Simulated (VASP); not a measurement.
# O2 in VASP: single point with PBEsol

Aim: the single point of O2 with PBEsol.

All numbers are computed with VASP 6.6.1; they aren't measurements. Logs are shortened: lines on timing, memory, paths and dates and some standing lists are left out, and cuts for length are marked.

**1. The cell of the first run**

The cell holds a molecule in a box, 2 atoms: a = 9.000 Å, b = 9.500 Å, c = 10.000 Å, α = 90.00°, β = 90.00°, γ = 90.00°.

**2. Single point, PBEsol, collinear spin, ferromagnetic start**

File INCAR:

```
SYSTEM = O
PREC = Accurate
ENCUT = 520
EDIFF = 1E-6
ISMEAR = -1
SIGMA = 0.05
LREAL = .FALSE.
LASPH = .TRUE.
NELM = 200
ALGO = Normal
ISIF = 2
LWAVE = .FALSE.
LCHARG = .FALSE.
ISPIN = 2
MAGMOM = 1 1
LORBIT = 11
GGA = PS
NBANDS = 17
GGA_COMPAT = .FALSE.
NELMDL = -8
```

File KPOINTS:

```
regular mesh
0
G
  1 1 1
  0 0 0
```

File POSCAR:

```
O
1.0
    9.0000000000      0.0000000000      0.0000000000
    0.0000000000      9.5000000000      0.0000000000
    0.0000000000      0.0000000000     10.0000000000
O
2
Direct
    0.5000000000      0.5000000000      0.4395128357
    0.5000000000      0.5000000000      0.5604871643
```

Potentials or basis: VASP PAW PBE potentials, release 64 (O).

Launch:

```sh
cat potpaw_PBE.64/O/POTCAR > POTCAR
mpirun -np 1 vasp_gam > vasp.out
```

OUTCAR:

```text
SYSTEM = O
   PREC = Accurate
   ENCUT = 520
   EDIFF = 1E-6
   ISMEAR = -1
   LREAL = .FALSE.
   LASPH = .TRUE.
   NELM = 200
   ISIF = 2
   ISPIN = 2
   LORBIT = 11
   GGA = PS
   NELMDL = -8

 ion  position               nearest neighbor table
   1  0.500  0.500  0.440-   2 1.21
   2  0.500  0.500  0.560-   1 1.21

  LATTYP: Found a simple orthorhombic cell.
 ALAT       =     9.0000000000
 B/A-ratio  =     1.0555555556
 C/A-ratio  =     1.1111111111

  Lattice vectors:

 A1 = (   9.0000000000,   0.0000000000,   0.0000000000)
 A2 = (   0.0000000000,   9.5000000000,   0.0000000000)
 A3 = (   0.0000000000,   0.0000000000,  10.0000000000)

Analysis of symmetry for initial positions (statically):
=====================================================================
 Subroutine PRICEL returns:
 Original cell was already a primitive cell.

 Routine SETGRP: Setting up the symmetry group for a
 simple orthorhombic supercell.

 Subroutine GETGRP returns: Found  8 space group operations
 (whereof  8 operations were pure point group operations)
 out of a pool of  8 trial point group operations.

The static configuration has the point symmetry D_2h.

Analysis of symmetry for dynamics (positions and initial velocities):
=====================================================================
 Subroutine PRICEL returns:
 Original cell was already a primitive cell.

 Routine SETGRP: Setting up the symmetry group for a
 simple orthorhombic supercell.

 Subroutine GETGRP returns: Found  8 space group operations
 (whereof  8 operations were pure point group operations)
 out of a pool of  8 trial point group operations.

The dynamic configuration has the point symmetry D_2h.

Analysis of structural, dynamic, and magnetic symmetry:
=====================================================================
 Subroutine PRICEL returns:
 Original cell was already a primitive cell.

 Routine SETGRP: Setting up the symmetry group for a
 simple orthorhombic supercell.

 Subroutine GETGRP returns: Found  8 space group operations
 (whereof  8 operations were pure point group operations)
 out of a pool of  8 trial point group operations.

The overall configuration has the point symmetry D_2h.

 Subroutine INISYM returns: Found  8 space group operations
 (whereof  8 operations are pure point group operations),
 and found     1 'primitive' translations

----------------------------------------------------------------------------------------

                                     Primitive cell

  volume of cell :     855.0000

  direct lattice vectors                    reciprocal lattice vectors
     9.000000000  0.000000000  0.000000000     0.111111111  0.000000000  0.000000000
     0.000000000  9.500000000  0.000000000     0.000000000  0.105263158  0.000000000
     0.000000000  0.000000000 10.000000000     0.000000000  0.000000000  0.100000000

  length of vectors
     9.000000000  9.500000000 10.000000000     0.111111111  0.105263158  0.100000000

  position of ions in fractional coordinates (direct lattice)
     0.500000000  0.500000000  0.439512836
     0.500000000  0.500000000  0.560487164

  ion indices of the primitive-cell ions
   primitive index   ion index
                 1           1
                 2           2

----------------------------------------------------------------------------------------

 KPOINTS: regular mesh

Automatic generation of k-mesh.
 Grid dimensions read from file:
 generate k-points for:    1    1    1

 Generating k-lattice:

  Cartesian coordinates                     Fractional coordinates (reciprocal lattice)
     0.111111111  0.000000000  0.000000000     1.000000000  0.000000000  0.000000000
     0.000000000  0.105263158  0.000000000     0.000000000  1.000000000  0.000000000
     0.000000000  0.000000000  0.100000000     0.000000000  0.000000000  1.000000000

  Length of vectors
     0.111111111  0.105263158  0.100000000

  Shift w.r.t. Gamma in fractional coordinates (k-lattice)
     0.000000000  0.000000000  0.000000000

 Subroutine IBZKPT returns following result:
 ===========================================

 Found      1 irreducible k-points:

 Following reciprocal coordinates:
            Coordinates               Weight
  0.000000  0.000000  0.000000      1.000000
   k-points           NKPTS =      1   k-points in BZ     NKDIM =      1   number of bands    NBANDS=     17
   number of dos      NEDOS =    301   number of ions     NIONS =      2
   total plane-waves  NPLWV = 403200
   dimension x,y,z NGX =    70 NGY =   72 NGZ =   80
   dimension x,y,z NGXF=   140 NGYF=  144 NGZF=  160
   ions per type =               2
   NGX,Y,Z   is equivalent  to a cutoff of  12.93, 12.60, 13.30 a.u.
   NGXF,Y,Z  is equivalent  to a cutoff of  25.86, 25.20, 26.60 a.u.
 SYSTEM =  O
   PREC   = accura    normal or accurate (medium, high low for compatibility)
   ISTART =      0    job   : 0-new  1-cont  2-samecut
   ICHARG =      2    charge: 1-file 2-atom 10-const
   ISPIN  =      2    spin polarized calculation?
   LNONCOLLINEAR =      F non collinear calculations
   LSORBIT =      F    spin-orbit coupling
   LASPH  =      T    aspherical Exc in radial PAW
   ENCUT  =  520.0 eV  38.22 Ry    6.18 a.u.  16.73 17.66 18.59*2*pi/ulx,y,z
   NELM   =    200;   NELMIN=  2; NELMDL= -8     # of ELM steps
   EDIFF  = 0.1E-05   stopping-criterion for ELM
   LREAL  =      F    real-space projection
   EDIFFG = 0.1E-04   stopping-criterion for IOM
   NSW    =      0    number of steps for IOM
   IBRION =     -1    ionic relax: 0-MD 1-quasi-New 2-CG
   NFREE  =      0    steps in history (QN), initial steepest desc. (CG)
   ISIF   =      2    stress and relaxation
   ISYM   =      2    0-nonsym 1-usesym 2-fastsym
   POTIM  = 0.5000    time-step for ionic-motion
   TEBEG  =    0.0;   TEEND  =   0.0 temperature during run
   PSTRESS=    0.0 pullay stress
   NELECT =      12.0000    total number of electrons
   NUPDOWN=      -1.0000    fix difference up-down
   EMIN   =  10.00;   EMAX   =-10.00  energy-range for DOS
   EFERMI =   0.00;   METHOD = LEGACY
   ISMEAR =    -1;   SIGMA  =   0.05  broadening in eV -4-tet -1-fermi 0-gaus
   EFERMI_NEDOS =   21; number of points for ismear=-14 and -15
   IALGO  =     38    algorithm
   IMIX   =      4    mixing-type and parameters
     AMIX     =   0.40;   BMIX     =  1.00
     AMIX_MAG =   1.60;   BMIX_MAG =  1.00
  volume/ion in A,a.u.               =     427.50      2884.91
  Fermi-wavevector in a.u.,A,eV,Ry     =   0.394893  0.746240  2.121703  0.155941
  Thomas-Fermi vector in A             =   1.339966
   LORBIT       =     11    0 simple, 1 ext, 2 COOP (PROOUT), +10 PAW based schemes
   GGA     = PS    functional components
   LHFCALC =     F    Hartree Fock is set to
   AEXX    =    0.0000 exact exchange contribution
   IVDW    =     0    specifies the selected vdW correction
   LEPSILON=     F    determine dielectric tensor
   LRPA    =     F    only Hartree local field effects (RPA)
 spin polarized calculation
  energy-cutoff  :      520.00
  volume of cell :      855.00
 maximum number of plane-waves:     11510
 NGX is ok and might be reduce to    70
   NGX = 33   NGY = 35   NGZ = 37

 number of electron      12.0000002 magnetization       2.0000001

 Free energy of the ion-electron system (eV)
  ---------------------------------------------------
  ext. energy  EPLUGINS =         0.00000000
  ---------------------------------------------------
  free energy    TOTEN  =       -10.26576128 eV

  energy without entropy =      -10.26576127  energy(sigma->0) =      -10.26576127

 E-fermi :  -5.4928     XC(G=0):  -0.6175

 val. band max:       -6.6218458673   @ k =   0.0000   0.0000   0.0000
 cond. band min:      -4.3584229605   @ k =   0.0000   0.0000   0.0000
 fundamental gap:      2.2634229068
 Fermi energy:        -5.4928492196

 spin component 1

 k-point     1 :       0.0000    0.0000    0.0000
  band No.  band energies     occupation
      1     -32.8694      1.00000
      2     -20.2060      1.00000
      3     -13.3788      1.00000
      4     -13.3788      1.00000
      5     -13.3625      1.00000
      6      -6.6219      1.00000
[... 9 lines left out ...]
     16       2.8081      0.00000
     17       2.8986      0.00000
 Fermi energy:        -5.4928492196

 spin component 2

 k-point     1 :       0.0000    0.0000    0.0000
  band No.  band energies     occupation
      1     -31.6215      1.00000
      2     -18.4256      1.00000
      3     -12.3316      1.00000
      4     -11.5419      1.00000
      5     -11.5418      1.00000
      6      -4.3584      0.00000
[... 9 lines left out ...]
     16       2.9747      0.00000
     17       2.9845      0.00000

------------------------ aborting loop because EDIFF is reached ----------------------------------------

  FORCE on cell =-STRESS in cart. coord.  units (eV):
  Direction    XX          YY          ZZ          XY          YZ          ZX
  --------------------------------------------------------------------------------------
  -------------------------------------------------------------------------------------
  Total       -0.0729606     -0.0727185      1.6181324     -0.0000000      0.0000000      0.0000000
  in kB       -0.1367202     -0.1362667      3.0322048     -0.0000000      0.0000000      0.0000000
  external PRESSURE =       0.9197393 kB  Pullay stress =       0.0000000 kB

 VOLUME and BASIS-vectors are now :
 -----------------------------------------------------------------------------
  energy-cutoff  :      520.00
  volume of cell :      855.00
      direct lattice vectors                 reciprocal lattice vectors
     9.000000000  0.000000000  0.000000000     0.111111111  0.000000000  0.000000000
     0.000000000  9.500000000  0.000000000     0.000000000  0.105263158  0.000000000
     0.000000000  0.000000000 10.000000000     0.000000000  0.000000000  0.100000000

 POSITION                                       TOTAL-FORCE (eV/Angst)
 -----------------------------------------------------------------------------------
      4.50000      4.75000      4.39513         0.000000     -0.000000     -1.404325
      4.50000      4.75000      5.60487         0.000000      0.000000      1.404325
 -----------------------------------------------------------------------------------
    total drift:                                0.000000      0.000000      0.000000

  FREE ENERGIE OF THE ION-ELECTRON SYSTEM (eV)
  ---------------------------------------------------
  free  energy   TOTEN  =       -10.2657612753 eV

  energy  without entropy=      -10.2657612746  energy(sigma->0) =      -10.26576127

 total charge

# of ion       s       p       d       tot
------------------------------------------
    1        1.609   3.308   0.000   4.917
    2        1.609   3.308   0.000   4.917
--------------------------------------------------
tot          3.218   6.616   0.000   9.834

 magnetization (x)

# of ion       s       p       d       tot
------------------------------------------
    1        0.009   0.797   0.000   0.806
    2        0.009   0.797   0.000   0.806
--------------------------------------------------
tot          0.018   1.594   0.000   1.612
```

Run time: 2.8 min. Hardware: 1 thread of AMD EPYC 7R43 (Zen 3), shared host; peak memory 0.99 GiB.

What came out:

| Item | Value |
| --- | --- |
| Free energy | -10.2658 eV |
| Largest force | 1.404 eV/Å |
| Gap between the frontier levels | 2.26 eV |
| Net moment | 2.00 μB per cell |
| Site moments | O +0.81 μB |
| Valence electrons inside the program's atomic spheres | O 4.92 |

Forces in eV/Å, atoms in the order of the input:
```
O    0.000  0.000 -1.404
O    0.000  0.000  1.404
```

Levels at points of the mesh, in eV from the valence-band top:
Spin up:
```csv
k point,band 5,band 6,band 7,band 8,band 9,band 10
"(0.00, 0.00, 0.00)",-6.74,0.00,0.00,6.36,7.58,7.91
```
Spin down:
```tsv
k point	band 1	band 2	band 3	band 4	band 5	band 6	band 7	band 8	band 9	band 10
(0.00, 0.00, 0.00)	-25.00	-11.80	-5.71	-4.92	-4.92	2.26	2.26	6.46	7.80	7.97
```

Caveat: the standard files for N, O and F lose accuracy on very short bonds; the PAW data sets were made with another functional, which shifts forces and pressure a little.
